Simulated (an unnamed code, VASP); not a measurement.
## Two plane-wave programs on Li2Se

File POSCAR:

```
Li2Se
1.0
    0.0000000000      2.9935210614      2.9935210614
    2.9935210614      0.0000000000      2.9935210614
    2.9935210614      2.9935210614      0.0000000000
Se Li
1 2
Direct
    0.0000000000      0.0000000000      0.0000000000
    0.2500000000      0.2500000000      0.2500000000
    0.7500000000      0.7500000000      0.7500000000
```

INCAR.step1

```
SYSTEM = Li2Se
PREC = Accurate
ENCUT = 650
EDIFF = 1E-5
ISMEAR = 0
SIGMA = 0.01
LREAL = .False.
LASPH = .True.
NELM = 120
ALGO = Normal
ISIF = 2
LWAVE = .True.
LCHARG = .False.
GGA = PE
NBANDS = 13
GGA_COMPAT = .False.
```

The input INCAR.step2:

```
SYSTEM = Li2Se
PREC = Accurate
ENCUT = 650
EDIFF = 1E-6
ISMEAR = 0
SIGMA = 0.01
LREAL = .False.
LASPH = .True.
NELM = 120
ALGO = Normal
ISIF = 2
LWAVE = .False.
LCHARG = .False.
GGA = PE
LHFCALC = .True.
AEXX = 0.1
HFSCREEN = 0.5
PRECFOCK = Normal
ISTART = 1
NBANDS = 13
GGA_COMPAT = .False.
```

KPOINTS

```
Automatic mesh
0
Gamma
  4 4 4
  0 0 0
```

Input for the unnamed code:

```yaml
crystal:
  lattice:
    - [0.0, 2.9935210614, 2.9935210614]
    - [2.9935210614, 0.0, 2.9935210614]
    - [2.9935210614, 2.9935210614, 0.0]
  atoms:
    - { symbol: Se, position: [0.0, 0.0, 0.0] }
    - { symbol: Li, position: [0.25, 0.25, 0.25] }
    - { symbol: Li, position: [0.75, 0.75, 0.75] }
kpoints:
  mp_grid: { grid: [4, 4, 4] }
hamiltonian:
  xc: { exchange: pbe, correlation: pbe, exx: { coeff: 0.1, omega: 0.5 } }
scf:
  occupations: { method: fixed }
  n_extra_bands: 4
output:
  forces: true
  stress: true
  eigenvalues: true
```

Alike in both runs: task single point; functional PBE-based screened hybrid with a share of 0.1 of exact exchange and HFSCREEN = 0.5; k mesh 4 × 4 × 4; no spin polarisation.

|  | VASP | unnamed code |
| --- | --- | --- |
| version | VASP 6.6.1 | unnamed code |
| potentials or method | VASP PAW PBE potentials, release 64 (Se, Li_sv) | plane waves |
| plane-wave cutoff (eV) | 650 | 420 |
| occupations | gaussian, width 0.01 eV | fixed |
| valence electrons in the cell | 12 | 22 |

```csv
,VASP,unnamed code,unnamed code less VASP
gap on the k mesh at the Fermi level (eV),3.13,3.13,+0.002
pressure (GPa),0.1,0.2,+0.15
```

VASP's potentials were made for PBE, not for PBE-based screened hybrid. VASP's potentials hold 12 valence electrons a cell and the unnamed code's 22, so a difference there can come from the potentials and not from the codes. The unnamed code's warnings: stress exchange threshold loose, stress scf threshold loose.

The k mesh is coarse, so the values compare programs but aren't converged.

Time and hardware:

- unnamed code: 8.1 s of wall time on 4 threads of an Arm Neoverse N1, started by `dft run input.yaml --threads 4 --pin off --max-ram 3686MiB --backend cpu --events-out ev --progress --plain --runs-dir out`.

Each run was timed once on a host shared with other jobs, which can slow it. A time includes anything else that the run computed. The unnamed code was a development build. These times show the scale of the cost.
